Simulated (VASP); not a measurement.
Na: electric field gradients with PBEsol

Crystal: Na.

```
Na
1.0
    -2.13868    2.13868    2.11750
     2.13868   -2.13868    2.11750
     2.13868    2.13868   -2.11750
Na
1
Cartesian
  0.0000 0.0000 0.0000
```

This cell differs from its parent crystal: equal xx and yy strain of +1 %.

| Quantity | Value |
| --- | --- |
| Program | VASP 6.6.1 |
| Task | electric field gradients |
| Functional | PBEsol |
| Potentials or basis | VASP PAW PBE potentials, release 64 (Na_pv) |
| Cutoff | 400 eV |
| k mesh | 11 × 11 × 11 |
| Occupations | fermi-dirac, width 0.03 eV |
| Spin | no spin polarisation |
| Dipole correction | no |
| Further INCAR settings | ALGO = Normal; EDIFF = 1e-08; NBANDS = 10 |

| Property | Result |
| --- | --- |
| Pressure | -0.7 GPa |
| Band gap on the k mesh | zero (an odd number of electrons rules out a gap without spin polarisation) |
| Largest electric field gradient by atom | under 0.05 V/Å² on every atom |

Levels at points of the mesh, in eV from the Fermi level:
| k point | band 2 | band 3 | band 4 | band 5 | band 6 | band 7 |
| --- | --- | --- | --- | --- | --- | --- |
| (0.00, 0.00, 0.00) | -24.83 | -24.83 | -3.20 | 11.34 | 11.49 | 11.49 |

It took 19 s on 1 thread of Intel Xeon 8481C (shared host), peak memory 0.14 GiB.

Caveat: the cell differs from its parent crystal (equal xx and yy strain of +1 %); the PAW data sets were made with another functional, which shifts forces and pressure a little.
